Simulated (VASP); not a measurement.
# PtS2 (P-3m1) in VASP: single point with PBEsol+U

Aim: the single point of PtS2 with PBEsol+U.

Program: VASP 6.6.1. These are calculated values, not measurements. Logs are shortened: lines on timing, memory, paths and dates and some standing lists are left out, and cuts for length are marked.

**1. The cell of the first run**

Symmetry: P-3m1, No. 164, trigonal system. The conventional cell has a = 3.543 Å, b = 3.543 Å, c = 5.039 Å, α = 90.00°, β = 90.00°, γ = 120.00°. Pt (site symmetry -3m) has 6 S at 2.40 Å within 3.2 Å. Within 3.3 Å of S (site symmetry 3m) lie 3 Pt at 2.40 Å and 6 S at 3.25 Å.

**2. Single point, PBEsol+U, collinear spin**

Contents of INCAR:

```
PREC     = Accurate       # precision mode
ENCUT    = 570            # plane-wave cutoff, eV
EDIFF    = 1E-6           # SCF threshold, eV
ISMEAR   = 0              # smearing method
SIGMA    = 0.05           # smearing width, eV
LREAL    = F              # projectors in reciprocal space
LASPH    = T              # aspherical terms in the spheres
NELM     = 200            # most SCF steps
ALGO     = Normal         # electronic algorithm
ISIF     = 2              # what is computed and relaxed
LWAVE    = F              # write WAVECAR
LCHARG   = T              # write CHGCAR
ISPIN    = 2              # spin polarisation
MAGMOM   = 1.3 1.3 1.02 1.02 1.02 1.02 # initial moments
LORBIT   = 11             # projections on sites
NUPDOWN  = 8.0            # fixed moment
LMAXMIX  = 4              # l up to which the mixer works
LDAU     = T              # DFT+U
LDAUTYPE = 2            
LDAUL    = 2 -1           # shell
LDAUU    = 2 0            # U, eV
LDAUJ    = 0 0          
LDAUPRINT= 1            
GGA      = PS             # functional
LELF     = T              # ELF
LVHAR    = T            
NBANDS   = 43             # bands
GGA_COMPAT= F
```

Contents of KPOINTS:

```
regular mesh
0
Gamma
  7 7 3
```

Contents of POSCAR:

```
PtS2
1.0
    3.5431995400      0.0000000000      0.0000000000
   -1.7715997700      3.0685008100      0.0000000000
    0.0000000000      0.0000000000     10.0776001800
Pt S
2 4
Direct
    0.0000000000      0.0000000000      0.0000000000
    0.0000000000      0.0000000000      0.5000000000
    0.3333333333      0.6666666667      0.1250000000
    0.6666666667      0.3333333333      0.3750000000
    0.3333333333      0.6666666667      0.6250000000
    0.6666666667      0.3333333333      0.8750000000
```

Potentials or basis: VASP PAW PBE potentials, release 64 (Pt_sv_GW, S).

On the command line:

```sh
cat potpaw_PBE.64/Pt_sv_GW/POTCAR potpaw_PBE.64/S/POTCAR > POTCAR
mpirun -np 1 vasp_std > vasp.out
```

OUTCAR:

```text
PREC = Accurate
   ENCUT = 570
   EDIFF = 1E-6
   ISMEAR = 0
   LREAL = F
   LASPH = T
   NELM = 200
   ISIF = 2
   ISPIN = 2
   LORBIT = 11
   NUPDOWN = 8.0
   GGA = PS

 ion  position               nearest neighbor table
   1  0.000  0.000  0.000-   3 2.40   6 2.40   6 2.40   3 2.40   6 2.40   3 2.40
   2  0.000  0.000  0.500-   5 2.40   4 2.40   5 2.40   4 2.40   4 2.40   5 2.40
   3  0.333  0.667  0.125-   1 2.40   1 2.40   1 2.40
   4  0.667  0.333  0.375-   2 2.40   2 2.40   2 2.40
   5  0.333  0.667  0.625-   2 2.40   2 2.40   2 2.40
   6  0.667  0.333  0.875-   1 2.40   1 2.40   1 2.40

  LATTYP: Found a hexagonal cell.
 ALAT       =     3.5431995400
 C/A-ratio  =     2.8442090450

  Lattice vectors:

 A1 = (   3.5431995400,   0.0000000000,   0.0000000000)
 A2 = (  -1.7715997700,   3.0685008100,   0.0000000000)
 A3 = (   0.0000000000,   0.0000000000,  10.0776001800)

Analysis of symmetry for initial positions (statically):
=====================================================================
 Subroutine PRICEL returns following result:

  LATTYP: Found a hexagonal cell.
 ALAT       =     3.5431995400
 C/A-ratio  =     1.4221045225
[... 12 lines left out ...]
 Subroutine GETGRP returns: Found 12 space group operations
 (whereof 12 operations were pure point group operations)
 out of a pool of 24 trial point group operations.

The static configuration has the point symmetry D_3d.

Analysis of symmetry for dynamics (positions and initial velocities):
=====================================================================
 Subroutine PRICEL returns following result:

  LATTYP: Found a hexagonal cell.
 ALAT       =     3.5431995400
 C/A-ratio  =     1.4221045225
[... 12 lines left out ...]
 Subroutine GETGRP returns: Found 12 space group operations
 (whereof 12 operations were pure point group operations)
 out of a pool of 24 trial point group operations.

The dynamic configuration has the point symmetry D_3d.

Analysis of structural, dynamic, and magnetic symmetry:
=====================================================================
 Subroutine PRICEL returns following result:

  LATTYP: Found a hexagonal cell.
 ALAT       =     3.5431995400
 C/A-ratio  =     1.4221045225
[... 12 lines left out ...]
 Subroutine GETGRP returns: Found 12 space group operations
 (whereof 12 operations were pure point group operations)
 out of a pool of 24 trial point group operations.

The overall configuration has the point symmetry D_3d.

 Subroutine INISYM returns: Found 12 space group operations
 (whereof 12 operations are pure point group operations),
 and found     2 'primitive' translations

----------------------------------------------------------------------------------------

                                     Primitive cell

  volume of cell :      54.7834

  direct lattice vectors                    reciprocal lattice vectors
     3.543199540  0.000000000  0.000000000     0.282230789  0.162946022  0.000000000
    -1.771599770  3.068500810  0.000000000     0.000000000  0.325892044  0.000000000
     0.000000000  0.000000000  5.038800090     0.000000000  0.000000000  0.198459947

  length of vectors
     3.543199540  3.543199538  5.038800090     0.325892043  0.325892044  0.198459947

  position of ions in fractional coordinates (direct lattice)
     0.000000000  0.000000000  0.000000000
     0.333333333  0.666666667  0.250000000
     0.666666667  0.333333333  0.750000000

  ion indices of the primitive-cell ions
   primitive index   ion index
                 1           1
                 2           3
                 3           6

[... 125 lines left out ...]
  0.0722  0.0000 -0.0000  0.5907 -0.0000
 -0.0000  0.0722 -0.0000 -0.0000  0.6404

 occupancies and eigenvectors

  o =  0.5392  v =  0.0000  0.0000  0.0000  0.0000  0.0000 -0.0000 -0.8142  0.0000  0.0000  0.5806      0.0000  0.0000  0.0000  0.0000  0.0000  0.0000  0.0000  0.0000  0.0000  0.0000
  o =  0.5392  v =  0.0000  0.0000  0.0000  0.0000  0.0000 -0.5806  0.0000 -0.0000  0.8142 -0.0000      0.0000  0.0000  0.0000  0.0000  0.0000  0.0000  0.0000  0.0000  0.0000  0.0000
  o =  0.6743  v =  0.0000  0.0000  0.0000  0.0000  0.0000  0.0000  0.0000  1.0000  0.0000  0.0000      0.0000  0.0000  0.0000  0.0000  0.0000  0.0000  0.0000  0.0000  0.0000  0.0000
  o =  0.6919  v =  0.0000  0.0000  0.0000  0.0000  0.0000 -0.0000 -0.5806  0.0000 -0.0000 -0.8142      0.0000  0.0000  0.0000  0.0000  0.0000  0.0000  0.0000  0.0000  0.0000  0.0000
  o =  0.6919  v =  0.0000  0.0000  0.0000  0.0000  0.0000  0.8142 -0.0000  0.0000  0.5806 -0.0000      0.0000  0.0000  0.0000  0.0000  0.0000  0.0000  0.0000  0.0000  0.0000  0.0000
  o =  0.8777  v =  0.0000 -0.5539 -0.0000  0.0000 -0.8326  0.0000  0.0000  0.0000  0.0000  0.0000      0.0000  0.0000  0.0000  0.0000  0.0000  0.0000  0.0000  0.0000  0.0000  0.0000
  o =  0.8777  v = -0.8326  0.0000 -0.0000 -0.5539 -0.0000  0.0000  0.0000  0.0000  0.0000  0.0000      0.0000  0.0000  0.0000  0.0000  0.0000  0.0000  0.0000  0.0000  0.0000  0.0000
  o =  0.8823  v =  0.0000 -0.0000  1.0000 -0.0000 -0.0000  0.0000  0.0000  0.0000  0.0000  0.0000      0.0000  0.0000  0.0000  0.0000  0.0000  0.0000  0.0000  0.0000  0.0000  0.0000
  o =  0.9335  v =  0.0000 -0.8326 -0.0000 -0.0000  0.5539  0.0000  0.0000  0.0000  0.0000  0.0000      0.0000  0.0000  0.0000  0.0000  0.0000  0.0000  0.0000  0.0000  0.0000  0.0000
  o =  0.9335  v = -0.5539 -0.0000  0.0000  0.8326  0.0000  0.0000  0.0000  0.0000  0.0000  0.0000      0.0000  0.0000  0.0000  0.0000  0.0000  0.0000  0.0000  0.0000  0.0000  0.0000

atom =   2  type =  1  l = 2

 onsite density matrix

spin component  1

  0.8948  0.0000 -0.0000 -0.0258 -0.0000
  0.0000  0.9164  0.0000 -0.0000 -0.0258
 -0.0000  0.0000  0.8823  0.0000 -0.0000
 -0.0258 -0.0000  0.0000  0.9164  0.0000
 -0.0000 -0.0258 -0.0000  0.0000  0.8948

spin component  2

  0.6404 -0.0000  0.0000  0.0722 -0.0000
 -0.0000  0.5907 -0.0000  0.0000  0.0722
  0.0000 -0.0000  0.6743 -0.0000 -0.0000
  0.0722  0.0000 -0.0000  0.5907 -0.0000
 -0.0000  0.0722 -0.0000 -0.0000  0.6404

 occupancies and eigenvectors

  o =  0.5392  v =  0.0000  0.0000  0.0000  0.0000  0.0000 -0.0000 -0.8142  0.0000  0.0000  0.5806      0.0000  0.0000  0.0000  0.0000  0.0000  0.0000  0.0000  0.0000  0.0000  0.0000
  o =  0.5392  v =  0.0000  0.0000  0.0000  0.0000  0.0000 -0.5806  0.0000 -0.0000  0.8142 -0.0000      0.0000  0.0000  0.0000  0.0000  0.0000  0.0000  0.0000  0.0000  0.0000  0.0000
  o =  0.6743  v =  0.0000  0.0000  0.0000  0.0000  0.0000  0.0000  0.0000  1.0000  0.0000  0.0000      0.0000  0.0000  0.0000  0.0000  0.0000  0.0000  0.0000  0.0000  0.0000  0.0000
  o =  0.6919  v =  0.0000  0.0000  0.0000  0.0000  0.0000 -0.0000 -0.5806  0.0000 -0.0000 -0.8142      0.0000  0.0000  0.0000  0.0000  0.0000  0.0000  0.0000  0.0000  0.0000  0.0000
  o =  0.6919  v =  0.0000  0.0000  0.0000  0.0000  0.0000  0.8142 -0.0000  0.0000  0.5806 -0.0000      0.0000  0.0000  0.0000  0.0000  0.0000  0.0000  0.0000  0.0000  0.0000  0.0000
  o =  0.8777  v =  0.0000  0.5539  0.0000  0.0000  0.8326  0.0000  0.0000  0.0000  0.0000  0.0000      0.0000  0.0000  0.0000  0.0000  0.0000  0.0000  0.0000  0.0000  0.0000  0.0000
  o =  0.8777  v = -0.8326  0.0000  0.0000 -0.5539  0.0000  0.0000  0.0000  0.0000  0.0000  0.0000      0.0000  0.0000  0.0000  0.0000  0.0000  0.0000  0.0000  0.0000  0.0000  0.0000
  o =  0.8823  v =  0.0000  0.0000 -1.0000  0.0000  0.0000  0.0000  0.0000  0.0000  0.0000  0.0000      0.0000  0.0000  0.0000  0.0000  0.0000  0.0000  0.0000  0.0000  0.0000  0.0000
  o =  0.9335  v =  0.0000 -0.8326 -0.0000 -0.0000  0.5539  0.0000  0.0000  0.0000  0.0000  0.0000      0.0000  0.0000  0.0000  0.0000  0.0000  0.0000  0.0000  0.0000  0.0000  0.0000
  o =  0.9335  v = -0.5539 -0.0000 -0.0000  0.8326  0.0000  0.0000  0.0000  0.0000  0.0000  0.0000      0.0000  0.0000  0.0000  0.0000  0.0000  0.0000  0.0000  0.0000  0.0000  0.0000

 number of electron      59.9999997 magnetization       7.9999677

 Free energy of the ion-electron system (eV)
  ---------------------------------------------------
  ext. energy  EPLUGINS =         0.00000000
  ---------------------------------------------------
  free energy    TOTEN  =       -21.14365257 eV

  energy without entropy =      -21.13830468  energy(sigma->0) =      -21.14097863

 E-fermi :   4.9292     XC(G=0): -11.0509

 val. band max:        8.3630125665   @ k =   0.0000   0.0000   0.0000
 cond. band min:       4.9367913023   @ k =   0.2857   0.2857   0.3333
 fundamental gap:     -3.4262212641
 Fermi energy:         8.8981708558

 spin component 1

 k-point     1 :       0.0000    0.0000    0.0000
  band No.  band energies     occupation
      1     -92.6342      1.00000
      2     -92.6338      1.00000
      3     -46.9563      1.00000
      4     -46.9563      1.00000
      5     -46.9560      1.00000
      6     -46.9560      1.00000
[... 889 lines left out ...]
     41      14.8970      0.00000
     42      15.0621      0.00000
 Fermi energy:         4.9291875343

 spin component 2

 k-point     1 :       0.0000    0.0000    0.0000
  band No.  band energies     occupation
      1     -91.8517      1.00000
      2     -91.8512      1.00000
      3     -46.0237      1.00000
      4     -46.0237      1.00000
      5     -46.0234      1.00000
      6     -46.0234      1.00000
[... 889 lines left out ...]
     41      15.7826      0.00000
     42      15.9075      0.00000
 [bands above 42 left out]

------------------------ aborting loop because EDIFF is reached ----------------------------------------

  FORCE on cell =-STRESS in cart. coord.  units (eV):
  Direction    XX          YY          ZZ          XY          YZ          ZX
  --------------------------------------------------------------------------------------
  -------------------------------------------------------------------------------------
  Total       11.3655363     11.3655363      9.3373258      0.0000000     -0.0000000      0.0000000
  in kB      166.1963721    166.1963718    136.5381832      0.0000000     -0.0000000      0.0000000
  external PRESSURE =     156.3103090 kB  Pullay stress =       0.0000000 kB

 VOLUME and BASIS-vectors are now :
 -----------------------------------------------------------------------------
  energy-cutoff  :      570.00
  volume of cell :      109.57
      direct lattice vectors                 reciprocal lattice vectors
     3.543199540  0.000000000  0.000000000     0.282230789  0.162946022  0.000000000
    -1.771599770  3.068500810  0.000000000     0.000000000  0.325892044  0.000000000
     0.000000000  0.000000000 10.077600180     0.000000000  0.000000000  0.099229974

 POSITION                                       TOTAL-FORCE (eV/Angst)
 -----------------------------------------------------------------------------------
      0.00000      0.00000      0.00000        -0.000000      0.000000      0.000000
      0.00000      0.00000      5.03880        -0.000000      0.000000      0.000000
     -0.00000      2.04567      1.25970        -0.000000     -0.000000      1.389897
      1.77160      1.02283      3.77910        -0.000000      0.000000     -1.389897
     -0.00000      2.04567      6.29850         0.000000     -0.000000      1.389897
      1.77160      1.02283      8.81790         0.000000      0.000000     -1.389897
 -----------------------------------------------------------------------------------
    total drift:                               -0.000000     -0.000000      0.000000

  FREE ENERGIE OF THE ION-ELECTRON SYSTEM (eV)
  ---------------------------------------------------
  free  energy   TOTEN  =       -21.1436525740 eV

  energy  without entropy=      -21.1383046761  energy(sigma->0) =      -21.14097863

 total charge

# of ion       s       p       d       f       tot
--------------------------------------------------
    1        4.623   6.094   7.579   0.028  18.324
    2        4.623   6.094   7.579   0.028  18.324
    3        1.366   2.226   0.000   0.000   3.592
    4        1.366   2.226   0.000   0.000   3.592
    5        1.366   2.226   0.000   0.000   3.592
    6        1.366   2.226   0.000   0.000   3.592
--------------------------------------------------
tot         14.711  21.090  15.158   0.057  51.016

 magnetization (x)

# of ion       s       p       d       f       tot
--------------------------------------------------
    1        0.029   0.029   1.364   0.012   1.434
    2        0.029   0.029   1.364   0.012   1.434
    3        0.055   0.770   0.000   0.000   0.826
    4        0.055   0.770   0.000   0.000   0.826
    5        0.055   0.770   0.000   0.000   0.826
    6        0.055   0.770   0.000   0.000   0.826
--------------------------------------------------
tot          0.280   3.140   2.727   0.025   6.172
```

It took 6.3 min on 1 thread of Intel Xeon Platinum 8175M at 2.50GHz (Skylake/Cascade Lake), shared host; peak memory 0.38 GiB.

What came out:

```yaml
Free_energy: -21.1437 eV
Pressure: 15.6 GPa
Largest_force: 1.390 eV/Å
Net_moment: 8.00 μB per cell
Site_moments: Pt +1.43; S +0.83 μB
Valence_electrons_inside_the_program's_atomic_spheres: Pt 18.32; S 3.59
```

Forces on the atoms (eV/Å):
```
Pt   0.000  0.000  0.000
Pt   0.000  0.000  0.000
S    0.000  0.000  1.390
S    0.000  0.000 -1.390
S    0.000  0.000  1.390
S    0.000  0.000 -1.390
```

Stress tensor (GPa, compression positive):
```
16.62  0.00  0.00
 0.00 16.62  0.00
 0.00  0.00 13.65
```

Eigenvalues of the final occupation matrices:
| site | spin | trace | eigenvalues |
| --- | --- | --- | --- |
| site 1 d | 1 | 4.50 | 0.88 0.88 0.88 0.93 0.93 |
| site 1 d | 2 | 3.14 | 0.54 0.54 0.67 0.69 0.69 |
| site 2 d | 1 | 4.50 | 0.88 0.88 0.88 0.93 0.93 |
| site 2 d | 2 | 3.14 | 0.54 0.54 0.67 0.69 0.69 |

Caveat: the moment is held away from its start; the cell stands under pressure; the PAW data sets were made with another functional, which shifts forces and pressure a little; spin-orbit coupling is left out, which moves the levels of the heavy elements; the total moment is fixed, so each spin has its own Fermi level and the state may be an excited one.
